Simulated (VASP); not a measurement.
Input of a VASP 6.6.1 run:

File INCAR:

```
SYSTEM = BiH
PREC = Accurate ; ENCUT = 500
EDIFF = 1E-6 ; ISMEAR = 0
SIGMA = 0.1 ; LREAL = .False.
LASPH = .True. ; NELM = 120
ALGO = Normal ; ISIF = 2
LWAVE = .False. ; LCHARG = .False.
GGA = PE ; NBANDS = 15
GGA_COMPAT = .False.
```

Contents of KPOINTS:

```
Automatic mesh
0
Gamma
  6 6 6
  0 0 0
```

Contents of POSCAR:

```
BiH
1.0
    3.8554262391      0.0000000000      0.0000000000
   -1.9277131195      3.3388970655      0.0000000000
    0.0000000000      0.0000000000      3.2218052636
Bi H
1 1
Direct
    0.0000000000      0.0000000000      0.0000000000
    0.6666666667      0.3333333333      0.0000000000
```

Potentials or basis: VASP PAW PBE potentials, release 64 (Bi_d, H).

Run with:

```sh
$ cat potpaw_PBE.64/Bi_d/POTCAR potpaw_PBE.64/H/POTCAR > POTCAR
$ mpirun -np 1 vasp_std > vasp.out
```

Question: Estimate the pressure.

Answer: 0.0 GPa.

Question: Predict the band gap on the k mesh.

Answer: Zero (bands 8 and 9 overlap by 2.80 eV).

Caveat: spin-orbit coupling is left out, which moves the levels of the heavy elements.

Run time: the PBE single point behind this (2 atoms in its input) took 11 s (wall time) on one MPI rank of Intel Xeon 8481C. The host was shared with other jobs, which can slow a run.
